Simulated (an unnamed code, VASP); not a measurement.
**SiC in VASP and in the unnamed code**

```xyz
4
Lattice="2.9724 0.0000 0.0000 -1.4862 2.5742 0.0000 0.0000 0.0000 4.8786" Properties=species:S:1:pos:R:3 pbc="T T T"
Si    0.0000    1.7161    0.0228
Si    1.4862    0.8581    2.4621
C     0.0000    1.7161    1.8554
C     1.4862    0.8581    4.2947
```

Alike in both runs: functional LDA; k mesh 12 × 12 × 6; occupations gaussian, width 0.05 eV; no spin polarisation.

The unnamed code relaxed the structure, and its values are those at the end. VASP's run is a single point on that final structure, the one shown.

```csv
,VASP,unnamed code
version,VASP 6.6.1,unnamed code
potentials or method,"VASP PAW LDA potentials, release 64 (Si, C), cutoff 520 eV","scalar-relativistic, plane waves, PAW"
valence electrons in the cell,16,16
```

```tsv
	VASP	unnamed code	unnamed code less VASP
gap on the k mesh at the Fermi level (eV)	1.95	1.97	+0.017
least direct gap on the mesh (eV)	4.08	4.09	+0.016
pressure (GPa)	23.0	22.6	-0.38
```

LDA's correlation is that of Perdew and Zunger in VASP and of Perdew and Wang (1992) in the unnamed code. The unnamed code's warnings: stress scf threshold loose.

Run times:

|  | VASP | unnamed code |
| --- | --- | --- |
| wall time | not given | 24 s |
| run on | 1 core | 1 thread |
| processor | AMD EPYC 7R13 | Arm Neoverse N1 |
| launch command | `mpirun -np 1 vasp_std > vasp.out` | `dft run input.yaml --threads 1 --pin off --max-ram 2048MiB --backend cpu --events-out ev --progress --plain --runs-dir out` |

Each run was timed once on a shared host, so it is rough. The unnamed code's time covers its whole relaxation, of 3 steps. The unnamed code was a development build.
